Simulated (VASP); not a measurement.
WSeS, 3 atoms in the cell. The cell holds a slab with vacuum, 3 atoms: a = 3.156 Å, b = 3.156 Å, c = 24.340 Å, α = 90.00°, β = 90.00°, γ = 120.00°. 

| Property | Result |
| --- | --- |
| Program | VASP 6.6.1 |
| Task | single point |
| Functional | LDA |
| Potentials or basis | VASP PAW LDA potentials, release 64 (S, W_sv, Se) |
| Cutoff | 400 eV |
| k mesh | 12 × 12 × 1 |
| Occupations | gaussian, width 0.04 eV |
| Spin | no spin polarisation |
| Dipole correction | yes |
| Further INCAR settings | ALGO = Normal; EDIFF = 1e-06; NBANDS = 20; NELMDL = -8 |

Potentials or basis: VASP PAW LDA potentials, release 64 (S, W_sv, Se).

The run is started by

```console
$ cat potpaw_LDA.64/S/POTCAR potpaw_LDA.64/W_sv/POTCAR potpaw_LDA.64/Se/POTCAR > POTCAR
$ mpirun -np 1 vasp_std > vasp.out
```

Hardware: 1 thread of Intel Xeon 8481C, with other jobs on the host.

Question: How long does it take, and how much memory?

Answer: Wall time 96 s on 1 thread of Intel Xeon 8481C (shared host), peak memory 0.26 GiB. Counts: scf iterations 26, k points 19.
